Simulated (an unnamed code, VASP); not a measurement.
B2Te in VASP and in the unnamed code

File INCAR:

```
SYSTEM = B2Te
ALGO = Normal ; EDIFF = 1E-7
EDIFFG = -0.04 ; ENCUT = 500
GGA = PE ; GGA_COMPAT = .FALSE.
IBRION = 2 ; ISIF = 3
ISMEAR = 0 ; LASPH = .TRUE.
LCHARG = .FALSE. ; LREAL = .FALSE.
LWAVE = .FALSE. ; NELM = 120
NELMIN = 4 ; NSW = 90
PREC = Accurate ; SIGMA = 0.1
```

File KPOINTS:

```
k-points
0
G
  6 6 6
  0 0 0
```

Contents of POSCAR:

```
B2Te
1.0
    0.0000000000      2.8205588455      2.8205588455
    2.8205588455      0.0000000000      2.8205588455
    2.8205588455      2.8205588455      0.0000000000
B Te
2 1
Direct
    0.2500000000      0.2500000000      0.2500000000
    0.7500000000      0.7500000000      0.7500000000
    0.0000000000      0.0000000000      0.0000000000
```

Input for the unnamed code:

```yaml
crystal:
  lattice:
    - [0.0, 2.8205588455, 2.8205588455]
    - [2.8205588455, 0.0, 2.8205588455]
    - [2.8205588455, 2.8205588455, 0.0]
  atoms:
    - { symbol: B, position: [0.25, 0.25, 0.25] }
    - { symbol: B, position: [0.75, 0.75, 0.75] }
    - { symbol: Te, position: [0.0, 0.0, 0.0] }
basis:
  ecutwfc: 420
kpoints:
  mp_grid: { grid: [6, 6, 6] }
hamiltonian:
  xc: pbe
scf:
  occupations: { method: gaussian, width: 0.1 }
  lower_state_search: "off"
output:
  forces: true
  stress: true
  eigenvalues: true
relax:
  adjacent_minimum: "off"
  f_tol: 0.04
  max_steps: 70
  cell: { stress_tol: 0.4 }
```

Alike in both runs: task relaxation of cell and atoms; functional PBE; k mesh 6 × 6 × 6; occupations gaussian, width 0.1 eV; no spin polarisation.

```csv
,VASP,unnamed code
version,VASP 6.6.1,unnamed code
potentials or method,"VASP PAW PBE potentials, release 64 (B, Te)","scalar-relativistic, plane waves, PAW"
plane-wave cutoff (eV),500,420
valence electrons in the cell,12,22
```

```csv
,VASP,unnamed code,unnamed code less VASP
"gap on the k mesh at the Fermi level, each at its own relaxed structure (eV)",none,none,-
relaxed volume (Å³/atom),16.22,16.22,-0.002
relaxed length of the cell vector where the two differ most in proportion (Å),4.098,4.098,-0.0002
```

A gap of «none» marks a metal or a gap that the smearing closes. VASP's potentials hold 12 valence electrons a cell and the unnamed code's 22, so a difference there can come from the potentials and not from the codes.

Neither program's run includes spin-orbit coupling.

How long it took:

|  | VASP | unnamed code |
| --- | --- | --- |
| wall time | not given | 6.1 s |
| run on | 1 core | 1 thread |
| processor | Intel Xeon 8259CL | Intel Xeon Platinum 8259CL (Skylake/Cascade Lake) |
| launch command | `mpirun -np 1 vasp_std > vasp.out` | `dft run input.yaml --threads 1 --pin off --max-ram 2560MiB --backend cpu --events-out ev --progress --plain --runs-dir out` |

Each time is that of a single run on a host shared with other jobs, which can slow it. The unnamed code's time covers its whole relaxation, of 4 steps. The unnamed code was a development build. These times show the scale of the cost.
